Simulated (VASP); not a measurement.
Here is a VASP 6.6.1 calculation.

The input INCAR:

```
SYSTEM = AlH
PREC     = Accurate       ! precision mode
ENCUT    = 600            ! plane-wave cutoff, eV
EDIFF    = 1E-6           ! SCF threshold, eV
ISMEAR   = 0              ! smearing method
SIGMA    = 0.1            ! smearing width, eV
LREAL    = .FALSE.        ! projectors in reciprocal space
LASPH    = .TRUE.         ! aspherical terms in the spheres
NELM     = 80             ! most SCF steps
ALGO     = Normal         ! electronic algorithm
ISIF     = 3              ! what is computed and relaxed
LWAVE    = .FALSE.        ! write WAVECAR
LCHARG   = .FALSE.        ! write CHGCAR
GGA      = PE             ! functional
IBRION   = 2              ! ionic algorithm
NSW      = 100            ! ionic steps
EDIFFG   = -0.01          ! ionic threshold
```

File KPOINTS:

```
Automatic mesh
0
G
  18 18 18
  0 0 0
```

File POSCAR:

```
AlH
1.0
    1.4813006703      0.8552293407      5.2831264015
   -1.4813006703      0.8552293407      5.2831264015
    0.0000000000     -1.7104586815      5.2831264015
Al H
2 2
Direct
    0.2351864667      0.2351864667      0.2351864667
    0.7648135333      0.7648135333      0.7648135333
    0.3767220072      0.3767220072      0.3767220072
    0.6232779928      0.6232779928      0.6232779928
```

Potentials or basis: VASP PAW PBE potentials, release 64 (Al, H).

The run is started by

```sh
$ cat potpaw_PBE.64/Al/POTCAR potpaw_PBE.64/H/POTCAR > POTCAR
$ mpirun -np 1 vasp_std > vasp.out
```

Task: What does it give for the space group after relaxing (to 0.1 Å)?

Result: R-3m (No. 166).

Task: What does it give for the relaxed volume?

Result: 10.13 Å³/atom.

Task: Estimate the relaxed cell.

Result: a = 5.539 Å, b = 5.539 Å, c = 5.539 Å, α = 31.23°, β = 31.23°, γ = 31.23°.

Task: Predict the band gap on the k mesh.

Result: Zero (bands 4 and 5 overlap by 6.99 eV).

The path:
```tsv
step	energy change (eV)	largest force (eV/Å)	pressure (GPa)	volume (Å³)
1	0.0000	0.0239	0.54	40.16
2	-0.0007	0.0208	0.20	40.35
3	-0.0009	0.0253	-0.19	40.59
4	-0.0009	0.0248	-0.14	40.55
5	-0.0011	0.0167	-0.10	40.55
6	-0.0013	0.0054	-0.01	40.53
```

Cost: the PBE cell relaxation behind this (4 atoms in its input) took 15 min (wall time) on one MPI rank of Intel Xeon 6975P-C (Granite Rapids). The host was shared with other jobs.
